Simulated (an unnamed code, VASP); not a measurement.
## ZrN in VASP and in the unnamed code

Contents of INCAR:

```
SYSTEM = ZrN
ALGO = Normal
EDIFF = 1E-6
ENCUT = 600
GGA = RP
GGA_COMPAT = .False.
ISIF = 2
ISMEAR = 1
LASPH = .True.
LCHARG = .True.
LELF = .True.
LREAL = .False.
LVHAR = .True.
LWAVE = .False.
NBANDS = 16
NELM = 120
PREC = Accurate
SIGMA = 0.05
```

File KPOINTS:

```
k-points
0
Gamma
  11 11 11
  0 0 0
```

POSCAR

```
ZrN
1.0
    0.0000000000      2.3000000000      2.3000000000
    2.3000000000      0.0000000000      2.3000000000
    2.3000000000      2.3000000000      0.0000000000
Zr N
1 1
Direct
    0.5000000000      0.5000000000      0.5000000000
    0.0000000000      0.0000000000      0.0000000000
```

Input for the unnamed code:

```yaml
crystal:
  lattice:
    - [0.0, 2.3, 2.3]
    - [2.3, 0.0, 2.3]
    - [2.3, 2.3, 0.0]
  atoms:
    - { symbol: Zr, position: [0.5, 0.5, 0.5] }
    - { symbol: "N", position: [0.0, 0.0, 0.0] }
kpoints:
  mp_grid:
    grid: [11, 11, 11]
    shift: [0.0, 0.0, 0.0]
hamiltonian:
  xc: rpbe
scf:
  convergence:
    dr2_threshold: 1.0e-09
  occupations:
    method: cold
    width: 0.05
output:
  forces: true
  stress: true
```

Alike in both runs: task single point; functional RPBE; k mesh 11 × 11 × 11; no spin polarisation.

|  | VASP | unnamed code |
| --- | --- | --- |
| version | VASP 6.6.1 | unnamed code |
| potentials or method | VASP PAW PBE potentials, release 64 (Zr_sv, N), cutoff 600 eV | plane waves, PAW |
| occupations | methfessel-paxton of order 1, width 0.05 eV | cold, width 0.05 eV |
| valence electrons in the cell | 17 | 17 |

|  | VASP | unnamed code | unnamed code less VASP |
| --- | --- | --- | --- |
| pressure (GPa) | 3.1 | 3.0 | -0.15 |

VASP's potentials were made for PBE, not for RPBE. The unnamed code's warnings: stress scf threshold loose.
